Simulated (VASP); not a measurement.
# BaTiO3 (R3m) in VASP: settings compared

Aim: see how the results for BaTiO3 move with the level of theory and the settings. Levels: PBE+U, PBE. Tasks: single point.

Program: VASP 6.6.1. These are calculated values, not measurements. Logs are shortened: lines on timing, memory, paths and dates and some standing lists are left out, and cuts for length are marked.

## (1) The cell of the first run

It takes space group R3m (No. 160, trigonal). The conventional cell has a = 5.725 Å, b = 5.725 Å, c = 7.063 Å, α = 90.00°, β = 90.00°, γ = 120.00°. Within 3.7 Å of Ba (site symmetry 3m) lie 12 O at 2.79 to 2.97 Å and 8 Ti at 3.44 to 3.63 Å. Within 2.5 Å of Ti (site symmetry 3m) lie 6 O at 1.88 to 2.20 Å. Within 2.5 Å of O (site symmetry m) lie 2 Ti at 1.88 to 2.20 Å.

## (2) Single point, PBE+U

INCAR

```
SYSTEM = BaTiO3
  ALGO = Normal
  EDIFF = 1E-6
  ENCUT = 1340
  GGA = PE
  GGA_COMPAT = .False.
  ISIF = 2
  ISMEAR = -1
  LASPH = .True.
  LCHARG = .True.
  LDAU = .True.
  LDAUJ = 0 0 0
  LDAUL = -1 2 -1
  LDAUPRINT = 1
  LDAUTYPE = 2
  LDAUU = 0 1 0
  LELF = .True.
  LMAXMIX = 4
  LREAL = .False.
  LVHAR = .True.
  LWAVE = .False.
  NBANDS = 28
  NELM = 200
  PREC = Accurate
  SIGMA = 0.05
```

KPOINTS

```
k-points
0
Gamma
  7 7 7
  0 0 0
```

POSCAR

```
BaTiO3
1.0
    2.8626562985      1.6527553845      2.3542953535
   -2.8626562985      1.6527553845      2.3542953535
    0.0000000000     -3.3055107691      2.3542953535
Ba Ti O
1 1 3
Direct
   -0.0049982582     -0.0049982582     -0.0049982582
    0.4816321041      0.4816321041      0.4816321041
    0.5108316707      0.0209028127      0.5108316707
    0.0209028127      0.5108316707      0.5108316707
    0.5108316707      0.5108316707      0.0209028127
```

Potentials or basis: VASP PAW PBE potentials, release 64 (Ba_sv, Ti_sv, O_h).

The run is started by

```sh
cat potpaw_PBE.64/Ba_sv/POTCAR potpaw_PBE.64/Ti_sv/POTCAR potpaw_PBE.64/O_h/POTCAR > POTCAR
mpirun -np 1 vasp_std > vasp.out
```

OUTCAR:

```text
SYSTEM = BaTiO3
   EDIFF = 1E-6
   ENCUT = 1340
   GGA = PE
   ISIF = 2
   ISMEAR = -1
   LASPH = .True.
   LREAL = .False.
   NELM = 200
   PREC = Accurate

 ion  position               nearest neighbor table
   1  0.995  0.995  0.995-   5 2.79   4 2.79   3 2.79   4 2.87   3 2.87   4 2.87   3 2.87   5 2.87
                             5 2.87   5 2.97   4 2.97   3 2.97   2 3.44   2 3.48   2 3.48   2 3.48
   2  0.482  0.482  0.482-   3 1.88   4 1.88   5 1.88   3 2.20   4 2.20   5 2.20   1 3.44   1 3.48
                             1 3.48   1 3.48   1 3.54   1 3.54   1 3.54   1 3.63
   3  0.511  0.021  0.511-   2 1.88   2 2.20   1 2.79   1 2.87   1 2.87   1 2.97
   4  0.021  0.511  0.511-   2 1.88   2 2.20   1 2.79   1 2.87   1 2.87   1 2.97
   5  0.511  0.511  0.021-   2 1.88   2 2.20   1 2.79   1 2.87   1 2.87   1 2.97

  LATTYP: Found a trigonal (rhomboedric) cell.
 ALAT       =     4.0582148854
 COS(alpha) =     0.0048275771

  Lattice vectors:

 A1 = (   2.8626562985,   1.6527553845,   2.3542953535)
 A2 = (  -2.8626562985,   1.6527553845,   2.3542953535)
 A3 = (   0.0000000000,  -3.3055107691,   2.3542953535)

Analysis of symmetry for initial positions (statically):
=====================================================================
 Subroutine PRICEL returns:
 Original cell was already a primitive cell.

 Routine SETGRP: Setting up the symmetry group for a
 trigonal (rhombohedral) supercell.

 Subroutine GETGRP returns: Found  6 space group operations
 (whereof  6 operations were pure point group operations)
 out of a pool of 12 trial point group operations.

The static configuration has the point symmetry C_3v.

Analysis of symmetry for dynamics (positions and initial velocities):
=====================================================================
 Subroutine PRICEL returns:
 Original cell was already a primitive cell.

 Routine SETGRP: Setting up the symmetry group for a
 trigonal (rhombohedral) supercell.

 Subroutine GETGRP returns: Found  6 space group operations
 (whereof  6 operations were pure point group operations)
[... 151 lines left out ...]
 onsite density matrix

spin component  1

  0.1799  0.0000 -0.0000  0.0600 -0.0000
  0.0000  0.2001 -0.0000 -0.0000  0.0600
 -0.0000 -0.0000  0.1272 -0.0000  0.0000
  0.0600 -0.0000 -0.0000  0.2001 -0.0000
 -0.0000  0.0600  0.0000 -0.0000  0.1799

spin component  2

  0.1799  0.0000 -0.0000  0.0600 -0.0000
  0.0000  0.2001 -0.0000 -0.0000  0.0600
 -0.0000 -0.0000  0.1272 -0.0000  0.0000
  0.0600 -0.0000 -0.0000  0.2001 -0.0000
 -0.0000  0.0600  0.0000 -0.0000  0.1799

 occupancies and eigenvectors

  o =  0.1272  v =  0.0000 -0.0000 -1.0000  0.0000  0.0000  0.0000  0.0000  0.0000  0.0000  0.0000      0.0000  0.0000  0.0000  0.0000  0.0000  0.0000  0.0000  0.0000  0.0000  0.0000
  o =  0.1272  v =  0.0000  0.0000  0.0000  0.0000  0.0000  0.0000 -0.0000 -1.0000  0.0000  0.0000      0.0000  0.0000  0.0000  0.0000  0.0000  0.0000  0.0000  0.0000  0.0000  0.0000
  o =  0.1291  v =  0.0000 -0.6460  0.0000  0.0000  0.7634  0.0000  0.0000  0.0000  0.0000  0.0000      0.0000  0.0000  0.0000  0.0000  0.0000  0.0000  0.0000  0.0000  0.0000  0.0000
  o =  0.1291  v =  0.0000  0.0000  0.0000  0.0000  0.0000  0.0000 -0.6460  0.0000  0.0000  0.7634      0.0000  0.0000  0.0000  0.0000  0.0000  0.0000  0.0000  0.0000  0.0000  0.0000
  o =  0.1291  v =  0.0000  0.0000  0.0000  0.0000  0.0000 -0.7634  0.0000 -0.0000  0.6460 -0.0000      0.0000  0.0000  0.0000  0.0000  0.0000  0.0000  0.0000  0.0000  0.0000  0.0000
  o =  0.1291  v = -0.7634  0.0000 -0.0000  0.6460 -0.0000  0.0000  0.0000  0.0000  0.0000  0.0000      0.0000  0.0000  0.0000  0.0000  0.0000  0.0000  0.0000  0.0000  0.0000  0.0000
  o =  0.2509  v =  0.0000  0.0000  0.0000  0.0000  0.0000 -0.6460  0.0000  0.0000 -0.7634  0.0000      0.0000  0.0000  0.0000  0.0000  0.0000  0.0000  0.0000  0.0000  0.0000  0.0000
  o =  0.2509  v = -0.6460  0.0000  0.0000 -0.7634  0.0000  0.0000  0.0000  0.0000  0.0000  0.0000      0.0000  0.0000  0.0000  0.0000  0.0000  0.0000  0.0000  0.0000  0.0000  0.0000
  o =  0.2509  v =  0.0000 -0.7634  0.0000  0.0000 -0.6460  0.0000  0.0000  0.0000  0.0000  0.0000      0.0000  0.0000  0.0000  0.0000  0.0000  0.0000  0.0000  0.0000  0.0000  0.0000
  o =  0.2509  v =  0.0000  0.0000  0.0000  0.0000  0.0000  0.0000 -0.7634  0.0000  0.0000 -0.6460      0.0000  0.0000  0.0000  0.0000  0.0000  0.0000  0.0000  0.0000  0.0000  0.0000

 number of electron      39.9999998 magnetization

 Free energy of the ion-electron system (eV)
  ---------------------------------------------------
  ext. energy  EPLUGINS =         0.00000000
  ---------------------------------------------------
  free energy    TOTEN  =       -39.36680094 eV

  energy without entropy =      -39.36680094  energy(sigma->0) =      -39.36680094

 E-fermi :   4.9273     XC(G=0): -11.0222

 val. band max:        3.7640965027   @ k =   0.4286   0.4286   0.4286
 cond. band min:       6.4207866168   @ k =   0.0000   0.0000   0.0000
 fundamental gap:      2.6566901140
 Fermi energy:         4.9272807437

 k-point     1 :       0.0000    0.0000    0.0000
  band No.  band energies     occupation
      1     -52.7779      2.00000
      2     -29.0174      2.00000
      3     -29.0108      2.00000
      4     -29.0108      2.00000
      5     -21.0732      2.00000
      6     -12.9080      2.00000
[... 733 lines left out ...]
     27      11.9469      0.00000
     28      12.1238      0.00000

 [... further k-points ...]
[... 5 lines left out ...]
  --------------------------------------------------------------------------------------
  -------------------------------------------------------------------------------------
  Total        0.8081277      0.8081277      0.7231119      0.0000000     -0.0000000      0.0000000
  in kB       19.3731664     19.3731664     17.3350898      0.0000000     -0.0000000      0.0000000
  external PRESSURE =      18.6938075 kB  Pullay stress =       0.0000000 kB

 VOLUME and BASIS-vectors are now :
 -----------------------------------------------------------------------------
  energy-cutoff  :     1340.00
  volume of cell :       66.83
      direct lattice vectors                 reciprocal lattice vectors
     2.862656299  1.652755385  2.354295353     0.174662952  0.100841702  0.141585181
    -2.862656299  1.652755385  2.354295353    -0.174662952  0.100841702  0.141585181
     0.000000000 -3.305510769  2.354295353     0.000000000 -0.201683405  0.141585181

 POSITION                                       TOTAL-FORCE (eV/Angst)
 -----------------------------------------------------------------------------------
      0.00000     -0.00000      7.02758        -0.000000     -0.000000      0.047061
      0.00000     -0.00000      3.40171        -0.000000     -0.000000      0.216318
      1.40250     -0.80973      2.45451         0.089123     -0.051455     -0.087793
     -1.40250     -0.80973      2.45451        -0.089123     -0.051455     -0.087793
      0.00000      1.61947      2.45451        -0.000000      0.102911     -0.087793
 -----------------------------------------------------------------------------------
    total drift:                                0.000000      0.000000      0.000486

  FREE ENERGIE OF THE ION-ELECTRON SYSTEM (eV)
  ---------------------------------------------------
  free  energy   TOTEN  =       -39.3668009362 eV

  energy  without entropy=      -39.3668009362  energy(sigma->0) =      -39.36680094
```

OSZICAR:

```text
N       E                     dE             d eps       ncg     rms          rms(c)
DAV:   1     0.674121667548E+03    0.67412E+03   -0.35345E+04  2464   0.310E+03
DAV:   2     0.802641285110E+02   -0.59386E+03   -0.56726E+03  2528   0.641E+02
DAV:   3    -0.415407436872E+02   -0.12180E+03   -0.11569E+03  3796   0.214E+02
DAV:   4    -0.498692818765E+02   -0.83285E+01   -0.82975E+01  3284   0.538E+01
DAV:   5    -0.502119557357E+02   -0.34267E+00   -0.34238E+00  3864   0.106E+01    0.241E+01
DAV:   6    -0.394051303755E+02    0.10807E+02   -0.56059E+01  3888   0.678E+01    0.100E+01
DAV:   7    -0.395297299513E+02   -0.12460E+00   -0.11659E+01  3456   0.239E+01    0.706E+00
DAV:   8    -0.393660813725E+02    0.16365E+00   -0.69631E-01  3048   0.725E+00    0.383E+00
DAV:   9    -0.393896910887E+02   -0.23610E-01   -0.41134E-01  3752   0.595E+00    0.157E+00
DAV:  10    -0.393735566600E+02    0.16134E-01   -0.17063E-01  3012   0.418E+00    0.762E-01
DAV:  11    -0.393672749300E+02    0.62817E-02   -0.32228E-02  3184   0.109E+00    0.269E-01
DAV:  12    -0.393671469078E+02    0.12802E-03   -0.74443E-03  3196   0.846E-01    0.161E-01
DAV:  13    -0.393667967300E+02    0.35018E-03   -0.11236E-03  3092   0.362E-01    0.324E-02
DAV:  14    -0.393668014007E+02   -0.46707E-05   -0.13254E-04  3836   0.106E-01    0.151E-02
DAV:  15    -0.393668018562E+02   -0.45555E-06   -0.35287E-05  3032   0.602E-02    0.881E-03
DAV:  16    -0.393668009362E+02    0.92000E-06   -0.41062E-06  2804   0.220E-02
   1 F= -.39366801E+02 E0= -.39366801E+02  d E =-.123896E-10
```

Wall time 2.9 min (1 thread of AMD EPYC 9R45 (Zen 5), shared host); peak memory 0.53 GiB.

Results:

* Free energy: -39.3668 eV
* Pressure: 1.9 GPa
* Largest force: 0.216 eV/Å
* Band gap on the k mesh: 2.66 eV (least direct gap 3.11 eV)

Forces in eV/Å, atoms in the order of the input:
```
Ba   0.000  0.000  0.047
Ti   0.000  0.000  0.216
O    0.089 -0.051 -0.088
O   -0.089 -0.051 -0.088
O    0.000  0.103 -0.088
```

Eigenvalues of the final occupation matrices:
```
    site  spin  trace               eigenvalues
site 2 d     1   0.89  0.13 0.13 0.13 0.25 0.25
site 2 d     2   0.89  0.13 0.13 0.13 0.25 0.25
```

Caveat: spin-orbit coupling is left out, which moves the levels of the heavy elements.

## (3) Single point, PBE

This run uses another cell than the first one, of 13.12 Å³/atom.

INCAR

```
SYSTEM = BaTiO3
ALGO = Normal
EDIFF = 1E-6
ENCUT = 1340
GGA = PE
GGA_COMPAT = .FALSE.
ISIF = 2
ISMEAR = -1
LASPH = .TRUE.
LCHARG = .FALSE.
LREAL = .FALSE.
LWAVE = .FALSE.
NBANDS = 28
NELM = 120
PREC = Accurate
SIGMA = 0.05
```

KPOINTS

```
k-points
0
G
  7 7 7
  0 0 0
```

POSCAR

```
BaTiO3
1.0
    2.8463331917      1.6433312344      2.3378526949
   -2.8463331917      1.6433312344      2.3378526949
    0.0000000000     -3.2866624689      2.3378526948
Ba Ti O
1 1 3
Direct
   -0.0039419361     -0.0039419361     -0.0039419361
    0.4828179350      0.4828179350      0.4828179350
    0.5105341503      0.0192557005      0.5105341503
    0.0192557005      0.5105341503      0.5105341503
    0.5105341503      0.5105341503      0.0192557005
```

Potentials or basis: VASP PAW PBE potentials, release 64 (Ba_sv, Ti_sv, O_h).

The run is started by

```sh
cat potpaw_PBE.64/Ba_sv/POTCAR potpaw_PBE.64/Ti_sv/POTCAR potpaw_PBE.64/O_h/POTCAR > POTCAR
mpirun -np 1 vasp_std > vasp.out
```

Wall time 6.5 min (1 thread of AMD EPYC 7R13 (Zen 3), shared host); peak memory 0.52 GiB.

The run converged. Its results:

```
Free energy            : -40.0666 eV
Pressure               : 3.5 GPa
Largest force          : 0.043 eV/Å
Band gap on the k mesh : 2.52 eV (least direct gap 2.93 eV)
```

Forces on the atoms (eV/Å):
```
Ba   0.000  0.000  0.043
Ti   0.000  0.000  0.042
O    0.012 -0.007 -0.028
O   -0.012 -0.007 -0.028
O    0.000  0.014 -0.028
```

Stress tensor (GPa, compression positive):
```
3.52 0.00 0.00
0.00 3.52 0.00
0.00 0.00 3.45
```

Levels at points of the mesh, in eV from the valence-band top:
```
           k point  band 17  band 18  band 19  band 20  band 21  band 22  band 23  band 24
(0.00, 0.00, 0.00)    -0.97    -0.55    -0.41    -0.41     2.52     2.52     2.68     4.52
```

Caveat: the cell stands under pressure; spin-orbit coupling is left out, which moves the levels of the heavy elements.

## (4) Single point, PBE

INCAR

```
PREC     = Accurate       # precision mode
ENCUT    = 1340           # plane-wave cutoff, eV
EDIFF    = 1E-6           # SCF threshold, eV
ISMEAR   = -1             # smearing method
SIGMA    = 0.05           # smearing width, eV
LREAL    = F              # projectors in reciprocal space
LASPH    = T              # aspherical terms in the spheres
NELM     = 120            # most SCF steps
ALGO     = Normal         # electronic algorithm
ISIF     = 2              # what is computed and relaxed
LWAVE    = F              # write WAVECAR
LCHARG   = F              # write CHGCAR
GGA      = PE             # functional
NBANDS   = 28             # bands
GGA_COMPAT= F
```

KPOINTS

```
regular mesh
0
Gamma
  7 7 7
```

POSCAR

```
BaTiO3
1.0
    2.8632821884      1.6531167422      2.3563302756
   -2.8632821884      1.6531167422      2.3563302756
    0.0000000000     -3.3062334845      2.3563302756
Ba Ti O
1 1 3
Direct
   -0.0054260864     -0.0054260864     -0.0054260864
    0.4803369938      0.4803369938      0.4803369938
    0.5112043536      0.0218803854      0.5112043536
    0.0218803854      0.5112043536      0.5112043536
    0.5112043536      0.5112043536      0.0218803854
```

Potentials or basis: VASP PAW PBE potentials, release 64 (Ba_sv, Ti_sv, O_h).

The run is started by

```sh
cat potpaw_PBE.64/Ba_sv/POTCAR potpaw_PBE.64/Ti_sv/POTCAR potpaw_PBE.64/O_h/POTCAR > POTCAR
mpirun -np 1 vasp_std > vasp.out
```

OUTCAR:

```text
PREC = Accurate
   ENCUT = 1340
   EDIFF = 1E-6
   ISMEAR = -1
   LREAL = F
   LASPH = T
   NELM = 120
   ISIF = 2
   GGA = PE

 ion  position               nearest neighbor table
   1  0.995  0.995  0.995-   5 2.78   4 2.78   3 2.78   4 2.87   3 2.87   4 2.87   3 2.87   5 2.87
                             5 2.87   5 2.98   4 2.98   3 2.98   2 3.43   2 3.48   2 3.48   2 3.48
   2  0.480  0.480  0.480-   3 1.87   4 1.87   5 1.87   3 2.21   4 2.21   5 2.21   1 3.43   1 3.48
                             1 3.48   1 3.48   1 3.54   1 3.54   1 3.54   1 3.64
   3  0.511  0.022  0.511-   2 1.87   2 2.21   1 2.78   1 2.87   1 2.87   1 2.98
   4  0.022  0.511  0.511-   2 1.87   2 2.21   1 2.78   1 2.87   1 2.87   1 2.98
   5  0.511  0.511  0.022-   2 1.87   2 2.21   1 2.78   1 2.87   1 2.87   1 2.98

  LATTYP: Found a trigonal (rhomboedric) cell.
 ALAT       =     4.0599842637
 COS(alpha) =     0.0052599622

  Lattice vectors:

 A1 = (   2.8632821884,   1.6531167422,   2.3563302756)
 A2 = (  -2.8632821884,   1.6531167422,   2.3563302756)
 A3 = (   0.0000000000,  -3.3062334845,   2.3563302756)

Analysis of symmetry for initial positions (statically):
=====================================================================
[... 173 lines left out ...]
  free energy    TOTEN  =       -40.08563786 eV

  energy without entropy =      -40.08563786  energy(sigma->0) =      -40.08563786

 E-fermi :   4.9224     XC(G=0): -11.0103

 val. band max:        3.7141552623   @ k =   0.4286   0.4286   0.4286
 cond. band min:       6.3595751839   @ k =   0.0000   0.0000   0.0000
 fundamental gap:      2.6454199216
 Fermi energy:         4.9223974707

 k-point     1 :       0.0000    0.0000    0.0000
  band No.  band energies     occupation
      1     -52.5184      2.00000
      2     -28.7743      2.00000
      3     -28.7714      2.00000
      4     -28.7714      2.00000
      5     -21.1246      2.00000
      6     -12.9327      2.00000
[... 733 lines left out ...]
     27      11.9025      0.00000
     28      12.0780      0.00000

 [... further k-points ...]
[... 5 lines left out ...]
  --------------------------------------------------------------------------------------
  -------------------------------------------------------------------------------------
  Total        0.5646503      0.5646503      0.5617781      0.0000000     -0.0000000      0.0000000
  in kB       13.5187030     13.5187030     13.4499374      0.0000000     -0.0000000      0.0000000
  external PRESSURE =      13.4957811 kB  Pullay stress =       0.0000000 kB

 VOLUME and BASIS-vectors are now :
 -----------------------------------------------------------------------------
  energy-cutoff  :     1340.00
  volume of cell :       66.92
      direct lattice vectors                 reciprocal lattice vectors
     2.863282188  1.653116742  2.356330276     0.174624772  0.100819659  0.141462908
    -2.863282188  1.653116742  2.356330276    -0.174624772  0.100819659  0.141462908
     0.000000000 -3.306233484  2.356330276     0.000000000 -0.201639319  0.141462908

 POSITION                                       TOTAL-FORCE (eV/Angst)
 -----------------------------------------------------------------------------------
      0.00000     -0.00000      7.03063         0.000000     -0.000000      0.047404
      0.00000     -0.00000      3.39550         0.000000     -0.000000      0.052593
      1.40107     -0.80891      2.46069         0.015640     -0.009030     -0.033332
     -1.40107     -0.80891      2.46069        -0.015640     -0.009030     -0.033332
      0.00000      1.61782      2.46069         0.000000      0.018060     -0.033332
 -----------------------------------------------------------------------------------
    total drift:                                0.000000      0.000000      0.000761

  FREE ENERGIE OF THE ION-ELECTRON SYSTEM (eV)
  ---------------------------------------------------
  free  energy   TOTEN  =       -40.0856378614 eV

  energy  without entropy=      -40.0856378614  energy(sigma->0) =      -40.08563786
```

Run time: 3.6 min. Hardware: 1 thread of Intel Xeon Platinum 8488C (Sapphire Rapids), shared host; peak memory 0.56 GiB.

What came out:

| Quantity | Value |
| --- | --- |
| Free energy | -40.0856 eV |
| Pressure | 1.3 GPa |
| Largest force | 0.053 eV/Å |
| Band gap on the k mesh | 2.65 eV (least direct gap 3.13 eV) |

Forces on the atoms (eV/Å):
```
Ba   0.000  0.000  0.047
Ti   0.000  0.000  0.053
O    0.016 -0.009 -0.033
O   -0.016 -0.009 -0.033
O    0.000  0.018 -0.033
```

Caveat: spin-orbit coupling is left out, which moves the levels of the heavy elements.

## (5) The runs side by side

```csv
level,U,cell,gap on the mesh (eV),pressure (GPa),largest force (eV/Å)
PBE+U,Ti d U = 1.0 eV,"a = 4.058 Å, angles 89.7°, 5 atoms, atomic positions A",2.66,1.9,0.22
PBE,-,"a = 4.033 Å, angles 89.8°, 5 atoms, atomic positions B",2.52,3.5,0.04
PBE,-,"a = 4.060 Å, angles 89.7°, 5 atoms, atomic positions C",2.65,1.3,0.05
```

Alike in all rows: task single point; potentials or basis VASP PAW PBE potentials, release 64 (Ba_sv, Ti_sv, O_h); no spin polarisation; k mesh 7 × 7 × 7; cutoff (eV) 1340; smearing fermi-dirac 0.05 eV.

Caveats: spin-orbit coupling is left out, which moves the levels of the heavy elements; the cell stands under pressure (at least some runs).

Absolute energies hang on the potentials; compare differences alone.
